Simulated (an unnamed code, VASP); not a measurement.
# WF3: VASP beside the unnamed code

```
CELL_PARAMETERS angstrom
-1.77280 1.77280 3.27067
1.77280 -1.77280 3.27067
1.77280 1.77280 -3.27067
ATOMIC_POSITIONS crystal
W 0.00000 0.00000 0.00000
F 0.75000 0.25000 0.50000
F 0.25000 0.75000 0.50000
F 0.50000 0.50000 0.00000
```

Change from the starting cell: species swapped into the CdAu3 type (I4/mmm, No. 139).

Alike in both runs: functional PBE; k mesh 6 × 6 × 6; occupations gaussian, width 0.1 eV; collinear spin.

The unnamed code relaxed the structure, and its values are those at the end. VASP's run is a single point on that final structure, the one shown.

```csv
,VASP,unnamed code
version,VASP 6.6.1,unnamed code
potentials or method,"VASP PAW PBE potentials, release 64 (W_sv, F)","scalar-relativistic, plane waves, PAW"
plane-wave cutoff (eV),520,420
valence electrons in the cell,35,35
```

```csv
,VASP,unnamed code,unnamed code less VASP
gap on the k mesh at the Fermi level (eV),none,none,-
pressure (GPa),0.2,0.1,-0.08
net moment per atom (μB),0.74,0.75,0.000
size of the moment on the site where the two differ most (μB),2.51,2.00,-0.503
```

Site moments also hang on the region over which each program counts them. A gap of «none» marks a metal or a gap that the smearing closes. The unnamed code's warnings: no starting moments.

The k mesh is coarse, so the values compare programs but aren't converged. Spin-orbit coupling is off throughout.

Cost of the runs:

|  | VASP | unnamed code |
| --- | --- | --- |
| wall time | not given | 61 s |
| run on | 1 core | 1 thread |
| processor | Intel Xeon 6975P-C (Granite Rapids) | Intel Xeon at 2.5 GHz (Skylake/Cascade Lake) |
| launch command | `mpirun -np 1 vasp_std > vasp.out` | `dft run input.yaml --threads 1 --pin off --max-ram 2560MiB --backend cpu --events-out ev --progress --plain --runs-dir out` |

Each run was timed once on a shared host, so it is rough. The unnamed code's time covers its whole relaxation, of 7 steps. The unnamed code was a development build.
